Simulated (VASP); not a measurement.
# ScCoC (P4_2/mmc) in VASP: single point with PBEsol

Aim: the single point of ScCoC with PBEsol.

Program: VASP 6.6.1. These are calculated values, not measurements. Logs are shortened: lines on timing, memory, paths and dates and some standing lists are left out, and cuts for length are marked.

### 1 The cell of the first run

The structure is tetragonal, space group P4_2/mmc (No. 131). The conventional cell has a = 3.426 Å, b = 3.426 Å, c = 6.667 Å, α = 90.00°, β = 90.00°, γ = 90.00°. Sc (site symmetry -4m2) has 4 C at 2.39 Å and 8 Co at 2.94 Å within 3.2 Å. Within 2.3 Å of Co (site symmetry mmm) lie 2 C at 1.71 Å. Within 2.4 Å of C (site symmetry mmm) lie 2 Co at 1.71 Å and 4 Sc at 2.39 Å.

### 2 Single point, PBEsol, collinear spin, ferromagnetic start

INCAR reads:

```
PREC = Accurate ; ENCUT = 520
EDIFF = 1E-6 ; ISMEAR = 0
SIGMA = 0.1 ; LREAL = F
LASPH = T ; NELM = 150
ALGO = Normal ; ISIF = 2
LWAVE = F ; LCHARG = F
ISPIN = 2 ; MAGMOM = 0 0 -0.31 -0.31 0 0
LORBIT = 11 ; LMAXMIX = 4
GGA = PS ; NBANDS = 37
```

KPOINTS reads:

```
regular mesh
0
Gamma
  6 6 4
```

POSCAR reads:

```
ScCoC
1.0
    3.4261184261      0.0000000000      0.0000000000
    0.0000000000      3.4261184261      0.0000000000
    0.0000000000      0.0000000000      6.6674110763
Sc Co C
2 2 2
Direct
    0.0000000000      0.0000000000      0.7500000000
    0.0000000000      0.0000000000      0.2500000000
    0.5000000000      0.5000000000      0.0000000000
    0.5000000000      0.5000000000      0.5000000000
    0.5000000000      0.0000000000      0.5000000000
    0.0000000000      0.5000000000      0.0000000000
```

Potentials or basis: VASP PAW PBE potentials, release 64 (Sc_sv, Co, C).

On the command line:

```console
> cat potpaw_PBE.64/Sc_sv/POTCAR potpaw_PBE.64/Co/POTCAR potpaw_PBE.64/C/POTCAR > POTCAR
> mpirun -np 1 vasp_std > vasp.out
```

OUTCAR:

```text
PREC = Accurate
   ENCUT = 520
   EDIFF = 1E-6
   ISMEAR = 0
   LREAL = F
   LASPH = T
   NELM = 150
   ISIF = 2
   ISPIN = 2
   LORBIT = 11
   GGA = PS

 ion  position               nearest neighbor table
   1  0.000  0.000  0.750-   5 2.39   6 2.39   6 2.39   5 2.39   3 2.94   4 2.94   3 2.94   3 2.94
                             4 2.94   4 2.94   3 2.94   4 2.94   2 3.33   2 3.33
   2  0.000  0.000  0.250-   5 2.39   6 2.39   6 2.39   5 2.39   3 2.94   4 2.94   3 2.94   3 2.94
                             4 2.94   4 2.94   3 2.94   4 2.94   1 3.33   1 3.33
   3  0.500  0.500  0.000-   6 1.71   6 1.71   1 2.94   1 2.94   2 2.94   1 2.94   2 2.94   2 2.94
                             1 2.94   2 2.94
   4  0.500  0.500  0.500-   5 1.71   5 1.71   1 2.94   1 2.94   2 2.94   2 2.94   1 2.94   2 2.94
                             1 2.94   2 2.94
   5  0.500  0.000  0.500-   4 1.71   4 1.71   1 2.39   2 2.39   1 2.39   2 2.39
   6  0.000  0.500  0.000-   3 1.71   3 1.71   1 2.39   1 2.39   2 2.39   2 2.39

  LATTYP: Found a simple tetragonal cell.
 ALAT       =     3.4261184261
 C/A-ratio  =     1.9460538858

  Lattice vectors:

 A1 = (   3.4261184261,   0.0000000000,   0.0000000000)
 A2 = (   0.0000000000,   3.4261184261,   0.0000000000)
 A3 = (   0.0000000000,   0.0000000000,   6.6674110763)

Analysis of symmetry for initial positions (statically):
=====================================================================
 Subroutine PRICEL returns:
 Original cell was already a primitive cell.

 Routine SETGRP: Setting up the symmetry group for a
 simple tetragonal supercell.

 Subroutine GETGRP returns: Found 16 space group operations
 (whereof  8 operations were pure point group operations)
 out of a pool of 16 trial point group operations.

The static configuration has the point symmetry D_2h.
 The point group associated with its full space group is D_4h.

Analysis of symmetry for dynamics (positions and initial velocities):
=====================================================================
 Subroutine PRICEL returns:
 Original cell was already a primitive cell.

 Routine SETGRP: Setting up the symmetry group for a
 simple tetragonal supercell.

 Subroutine GETGRP returns: Found 16 space group operations
 (whereof  8 operations were pure point group operations)
 out of a pool of 16 trial point group operations.

The dynamic configuration has the point symmetry D_2h.
 The point group associated with its full space group is D_4h.

Analysis of structural, dynamic, and magnetic symmetry:
=====================================================================
 Subroutine PRICEL returns:
 Original cell was already a primitive cell.

 Routine SETGRP: Setting up the symmetry group for a
 simple tetragonal supercell.

 Subroutine GETGRP returns: Found 16 space group operations
 (whereof  8 operations were pure point group operations)
 out of a pool of 16 trial point group operations.

The overall configuration has the point symmetry D_2h.
 The point group associated with its full space group is D_4h.

 Subroutine INISYM returns: Found 16 space group operations
 (whereof  8 operations are pure point group operations),
 and found     1 'primitive' translations

----------------------------------------------------------------------------------------

                                     Primitive cell

  volume of cell :      78.2640

  direct lattice vectors                    reciprocal lattice vectors
     3.426118426  0.000000000  0.000000000     0.291875492  0.000000000  0.000000000
     0.000000000  3.426118426  0.000000000     0.000000000  0.291875492  0.000000000
     0.000000000  0.000000000  6.667411076     0.000000000  0.000000000  0.149983253

  length of vectors
     3.426118426  3.426118426  6.667411076     0.291875492  0.291875492  0.149983253

  position of ions in fractional coordinates (direct lattice)
     0.000000000  0.000000000  0.750000000
     0.000000000  0.000000000  0.250000000
     0.500000000  0.500000000  0.000000000
     0.500000000  0.500000000  0.500000000
     0.500000000  0.000000000  0.500000000
     0.000000000  0.500000000  0.000000000

  ion indices of the primitive-cell ions
   primitive index   ion index
                 1           1
                 2           2
                 3           3
                 4           4
                 5           5
                 6           6

----------------------------------------------------------------------------------------

 KPOINTS: regular mesh

Automatic generation of k-mesh.
 Grid dimensions read from file:
 generate k-points for:    6    6    4

 Generating k-lattice:

  Cartesian coordinates                     Fractional coordinates (reciprocal lattice)
     0.048645915  0.000000000  0.000000000     0.166666667  0.000000000  0.000000000
     0.000000000  0.048645915  0.000000000     0.000000000  0.166666667  0.000000000
     0.000000000  0.000000000  0.037495813     0.000000000  0.000000000  0.250000000

  Length of vectors
     0.048645915  0.048645915  0.037495813

  Shift w.r.t. Gamma in fractional coordinates (k-lattice)
     0.000000000  0.000000000  0.000000000

 Subroutine IBZKPT returns following result:
 ===========================================

 Found     30 irreducible k-points:

 Following reciprocal coordinates:
            Coordinates               Weight
  0.000000  0.000000  0.000000      1.000000
  0.166667  0.000000  0.000000      4.000000
  0.333333  0.000000  0.000000      4.000000
  0.500000  0.000000  0.000000      2.000000
  0.166667  0.166667  0.000000      4.000000
  0.333333  0.166667  0.000000      8.000000
[... 16 lines left out ...]
  0.333333  0.000000  0.500000      4.000000
  0.500000  0.000000  0.500000      2.000000
 [... further k-points ...]
   k-points           NKPTS =     30   k-points in BZ     NKDIM =     30   number of bands    NBANDS=     37
   number of dos      NEDOS =    301   number of ions     NIONS =      6
   total plane-waves  NPLWV =  39200
   dimension x,y,z NGX =    28 NGY =   28 NGZ =   50
   dimension x,y,z NGXF=    56 NGYF=   56 NGZF=  100
   ions per type =               2   2   2
   NGX,Y,Z   is equivalent  to a cutoff of  13.59, 13.59, 12.47 a.u.
   NGXF,Y,Z  is equivalent  to a cutoff of  27.17, 27.17, 24.93 a.u.
 SYSTEM =  unknown system
   PREC   = accura    normal or accurate (medium, high low for compatibility)
   ISTART =      0    job   : 0-new  1-cont  2-samecut
   ICHARG =      2    charge: 1-file 2-atom 10-const
   ISPIN  =      2    spin polarized calculation?
   LNONCOLLINEAR =      F non collinear calculations
   LSORBIT =      F    spin-orbit coupling
   LASPH  =      T    aspherical Exc in radial PAW
   ENCUT  =  520.0 eV  38.22 Ry    6.18 a.u.   6.37  6.37 12.40*2*pi/ulx,y,z
   NELM   =    150;   NELMIN=  2; NELMDL= -5     # of ELM steps
   EDIFF  = 0.1E-05   stopping-criterion for ELM
   LREAL  =      F    real-space projection
   EDIFFG = 0.1E-04   stopping-criterion for IOM
   NSW    =      0    number of steps for IOM
   IBRION =     -1    ionic relax: 0-MD 1-quasi-New 2-CG
   NFREE  =      0    steps in history (QN), initial steepest desc. (CG)
   ISIF   =      2    stress and relaxation
   ISYM   =      2    0-nonsym 1-usesym 2-fastsym
   POTIM  = 0.5000    time-step for ionic-motion
   TEBEG  =    0.0;   TEEND  =   0.0 temperature during run
   PSTRESS=    0.0 pullay stress
   NELECT =      48.0000    total number of electrons
   NUPDOWN=      -1.0000    fix difference up-down
   EMIN   =  10.00;   EMAX   =-10.00  energy-range for DOS
   EFERMI =   0.00;   METHOD = LEGACY
   ISMEAR =     0;   SIGMA  =   0.10  broadening in eV -4-tet -1-fermi 0-gaus
   EFERMI_NEDOS =   21; number of points for ismear=-14 and -15
   IALGO  =     38    algorithm
   IMIX   =      4    mixing-type and parameters
     AMIX     =   0.40;   BMIX     =  1.00
     AMIX_MAG =   1.60;   BMIX_MAG =  1.00
  volume/ion in A,a.u.               =      13.04        88.03
  Fermi-wavevector in a.u.,A,eV,Ry     =   1.390917  2.628452 26.322517  1.934650
  Thomas-Fermi vector in A             =   2.514806
   LORBIT       =     11    0 simple, 1 ext, 2 COOP (PROOUT), +10 PAW based schemes
   GGA     = PS    functional components
   LHFCALC =     F    Hartree Fock is set to
   AEXX    =    0.0000 exact exchange contribution
   IVDW    =     0    specifies the selected vdW correction
   LEPSILON=     F    determine dielectric tensor
   LRPA    =     F    only Hartree local field effects (RPA)
 spin polarized calculation
 Gauss-broadening in eV      SIGMA  =   0.10
  energy-cutoff  :      520.00
  volume of cell :       78.26
 maximum number of plane-waves:      2136
 NGX is ok and might be reduce to    28
   NGX = 13   NGY = 13   NGZ = 25

 number of electron      48.0000004 magnetization      -0.3920577

 Free energy of the ion-electron system (eV)
  ---------------------------------------------------
  ext. energy  EPLUGINS =         0.00000000
  ---------------------------------------------------
  free energy    TOTEN  =       -49.82310450 eV

  energy without entropy =      -49.80076335  energy(sigma->0) =      -49.81193393

 E-fermi :   5.8870     XC(G=0): -11.6995

 val. band max:        5.8839699640   @ k =   0.5000   0.3333   0.2500
 cond. band min:       5.8901821400   @ k =   0.5000   0.5000   0.5000
 fundamental gap:      0.0062121760
 Fermi energy:         5.8869956159

 spin component 1

 k-point     1 :       0.0000    0.0000    0.0000
  band No.  band energies     occupation
      1     -42.9925      1.00000
      2     -42.9747      1.00000
      3     -21.8499      1.00000
      4     -21.6543      1.00000
      5     -21.6543      1.00000
      6     -21.6316      1.00000
[... 28 lines left out ...]
     35      11.3166      0.00000
     36      11.3166      0.00000

 k-point     2 :       0.1667    0.0000    0.0000
  band No.  band energies     occupation
      1     -42.9894      1.00000
      2     -42.9718      1.00000
      3     -21.8421      1.00000
      4     -21.6950      1.00000
      5     -21.6690      1.00000
      6     -21.6513      1.00000
[... 850 lines left out ...]
 k-point    24 :       0.5000    0.0000    0.5000
  band No.  band energies     occupation
      1     -42.9717      1.00000
      2     -42.9717      1.00000
      3     -21.8023      1.00000
      4     -21.7917      1.00000
      5     -21.7173      1.00000
      6     -21.7143      1.00000
[... 28 lines left out ...]
     35      11.5365      0.00000
     36      11.7800      0.00000

 [... further k-points ...]

 spin component 2

 k-point     1 :       0.0000    0.0000    0.0000
  band No.  band energies     occupation
      1     -42.9771      1.00000
      2     -42.9593      1.00000
      3     -21.8352      1.00000
      4     -21.6373      1.00000
      5     -21.6373      1.00000
      6     -21.6146      1.00000
[... 28 lines left out ...]
     35      11.2785      0.00000
     36      11.3293      0.00000

 k-point     2 :       0.1667    0.0000    0.0000
  band No.  band energies     occupation
      1     -42.9740      1.00000
      2     -42.9564      1.00000
      3     -21.8275      1.00000
      4     -21.6779      1.00000
      5     -21.6519      1.00000
      6     -21.6344      1.00000
[... 850 lines left out ...]
 k-point    24 :       0.5000    0.0000    0.5000
  band No.  band energies     occupation
      1     -42.9563      1.00000
      2     -42.9563      1.00000
      3     -21.7850      1.00000
      4     -21.7743      1.00000
      5     -21.7027      1.00000
      6     -21.6996      1.00000
[... 28 lines left out ...]
     35      11.5175      0.00000
     36      11.7747      0.00000

 [... further k-points ...]

 [bands above 36 left out]

------------------------ aborting loop because EDIFF is reached ----------------------------------------

  FORCE on cell =-STRESS in cart. coord.  units (eV):
  Direction    XX          YY          ZZ          XY          YZ          ZX
  --------------------------------------------------------------------------------------
  -------------------------------------------------------------------------------------
  Total        3.6321050      3.6321050     -7.2356585     -0.0000000      0.0000000      0.0000000
  in kB       74.3544557     74.3544557   -148.1244234     -0.0000000      0.0000000      0.0000000
  external PRESSURE =       0.1948293 kB  Pullay stress =       0.0000000 kB

 VOLUME and BASIS-vectors are now :
 -----------------------------------------------------------------------------
  energy-cutoff  :      520.00
  volume of cell :       78.26
      direct lattice vectors                 reciprocal lattice vectors
     3.426118426  0.000000000  0.000000000     0.291875492  0.000000000  0.000000000
     0.000000000  3.426118426  0.000000000     0.000000000  0.291875492  0.000000000
     0.000000000  0.000000000  6.667411076     0.000000000  0.000000000  0.149983253

 POSITION                                       TOTAL-FORCE (eV/Angst)
 -----------------------------------------------------------------------------------
      0.00000      0.00000      5.00056        -0.000000      0.000000     -0.000000
      0.00000      0.00000      1.66685         0.000000      0.000000      0.000000
      1.71306      1.71306      0.00000         0.000000      0.000000      0.000000
      1.71306      1.71306      3.33371         0.000000      0.000000      0.000000
      1.71306      0.00000      3.33371         0.000000      0.000000      0.000000
      0.00000      1.71306      0.00000         0.000000      0.000000      0.000000
 -----------------------------------------------------------------------------------
    total drift:                                0.000000      0.000000      0.000000

  FREE ENERGIE OF THE ION-ELECTRON SYSTEM (eV)
  ---------------------------------------------------
  free  energy   TOTEN  =       -49.8231044994 eV

  energy  without entropy=      -49.8007633531  energy(sigma->0) =      -49.81193393

 total charge

# of ion       s       p       d       tot
------------------------------------------
    1        2.194   6.177   1.035   9.405
    2        2.194   6.177   1.035   9.405
    3        0.561   0.754   7.436   8.751
    4        0.561   0.754   7.436   8.751
    5        0.910   1.539   0.000   2.449
    6        0.910   1.539   0.000   2.449
--------------------------------------------------
tot          7.329  16.940  16.942  41.212

 magnetization (x)

# of ion       s       p       d       tot
------------------------------------------
    1        0.001   0.002   0.018   0.021
    2        0.001   0.002   0.018   0.021
    3       -0.009  -0.001  -0.222  -0.233
    4       -0.009  -0.001  -0.222  -0.233
    5        0.001   0.001   0.000   0.002
    6        0.001   0.001   0.000   0.002
--------------------------------------------------
tot         -0.015   0.002  -0.407  -0.420
```

It took 4.5 min on 1 thread of AMD EPYC 7R43 (Zen 3), shared host; peak memory 0.26 GiB.

What came out:

```
Free energy                                           : -49.8231 eV
Pressure                                              : 0.0 GPa
Net moment                                            : -0.39 μB per cell
Site moments                                          : Sc +0.02; Co -0.23; C +0.00 μB
Valence electrons inside the program's atomic spheres : Sc 9.40; Co 8.75; C 2.45
```

Levels at points of the mesh, in eV from the Fermi level:
Spin up:
| k point | band 20 | band 21 | band 22 | band 23 | band 24 | band 25 | band 26 | band 27 | band 28 | band 29 |
| --- | --- | --- | --- | --- | --- | --- | --- | --- | --- | --- |
| (0.00, 0.00, 0.00) | -1.54 | -1.37 | -0.81 | -0.81 | -0.72 | -0.72 | -0.21 | 1.31 | 1.35 | 3.06 |
| (0.50, 0.00, 0.00) | -1.15 | -0.95 | -0.69 | -0.35 | -0.02 | 0.52 | 1.27 | 1.46 | 1.85 | 3.07 |
| (0.50, 0.50, 0.00) | -0.53 | -0.07 | -0.06 | -0.06 | -0.03 | 0.94 | 1.39 | 1.79 | 1.79 | 2.06 |
| (0.00, 0.00, 0.50) | -1.46 | -1.16 | -1.16 | -0.93 | -0.93 | -0.73 | -0.73 | 1.35 | 1.35 | 2.72 |
| (0.50, 0.00, 0.50) | -1.35 | -1.26 | -0.53 | -0.38 | -0.29 | 0.71 | 1.50 | 1.77 | 1.86 | 2.53 |
| (0.50, 0.50, 0.50) | -1.18 | -0.12 | -0.12 | 0.00 | 0.00 | 1.39 | 1.39 | 2.03 | 2.03 | 3.61 |
Spin down:
| k point | band 21 | band 22 | band 23 | band 24 | band 25 | band 26 | band 27 | band 28 |
| --- | --- | --- | --- | --- | --- | --- | --- | --- |
| (0.00, 0.00, 0.00) | -1.56 | -0.86 | -0.86 | -0.82 | -0.82 | -0.54 | 1.23 | 1.23 |
| (0.50, 0.00, 0.00) | -0.96 | -0.83 | -0.63 | -0.43 | 0.55 | 1.18 | 1.47 | 1.75 |
| (0.50, 0.50, 0.00) | -0.50 | -0.38 | -0.04 | -0.04 | 0.82 | 1.25 | 1.70 | 1.70 |
| (0.00, 0.00, 0.50) | -1.16 | -1.16 | -1.10 | -1.10 | -0.87 | -0.87 | 1.24 | 1.24 |
| (0.50, 0.00, 0.50) | -1.31 | -0.87 | -0.61 | -0.46 | 0.65 | 1.50 | 1.73 | 1.77 |
| (0.50, 0.50, 0.50) | -0.35 | -0.35 | -0.10 | -0.10 | 1.27 | 1.27 | 1.94 | 1.94 |

Caveat: the PAW data sets were made with another functional, which shifts forces and pressure a little.
